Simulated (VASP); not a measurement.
Wanted: the native input for a VASP 6.6.1 run.

```
Task                   : relaxation of cell and atoms
Functional             : LDA
Potentials or basis    : VASP PAW LDA potentials, release 64 (Sc_sv, Pd)
Cutoff                 : 500 eV
k mesh                 : 10 × 10 × 10
Occupations            : fermi-dirac, width 0.15 eV
Spin                   : no spin polarisation
Dipole correction      : no
Further INCAR settings : ALGO = Normal; EDIFF = 1e-07; IBRION = 2; EDIFFG = -0.001; NSW = 80; ISIF = 3
```

The structure of ScPd lies in POSCAR:

```
ScPd
1.0
    3.2311721874      0.0000000000      0.0000000000
    0.0000000000      3.2311721874      0.0000000000
    0.0000000000      0.0000000000      3.2311721874
Sc Pd
1 1
Direct
    0.5000000000      0.5000000000      0.5000000000
    0.0000000000      0.0000000000      0.0000000000
```

These files were run (other wordings do the same):

INCAR

```
SYSTEM = ScPd
ALGO = Normal ; EDIFF = 1E-7
EDIFFG = -0.001 ; ENCUT = 500
GGA_COMPAT = .False. ; IBRION = 2
ISIF = 3 ; ISMEAR = -1
LASPH = .True. ; LCHARG = .False.
LREAL = .False. ; LWAVE = .False.
NELM = 120 ; NELMIN = 4
NSW = 80 ; PREC = Accurate
SIGMA = 0.15
```

KPOINTS

```
k-points
0
Gamma
  10 10 10
  0 0 0
```

Potentials or basis: VASP PAW LDA potentials, release 64 (Sc_sv, Pd).

The run is started by

```bash
$ cat potpaw_LDA.64/Sc_sv/POTCAR potpaw_LDA.64/Pd/POTCAR > POTCAR
$ mpirun -np 1 vasp_std > vasp.out
```

Results of the run:

```
Relaxed volume                        : 16.93 Å³/atom
Relaxed cell                          : a = 3.235 Å, b = 3.235 Å, c = 3.235 Å, α = 90.00°, β = 90.00°, γ = 90.00°
Space group after relaxing (to 0.1 Å) : Pm-3m (No. 221)
Energy gained by relaxing             : 0.1 meV/atom
Ionic steps                           : 3
Pressure after relaxing               : 0.0 GPa
Band gap on the k mesh                : zero (an odd number of electrons rules out a gap without spin polarisation)
```

It took 36 s on 1 thread of Intel(R) Xeon(R) Processor (Emerald Rapids), on a shared host, peak memory 0.15 GiB.
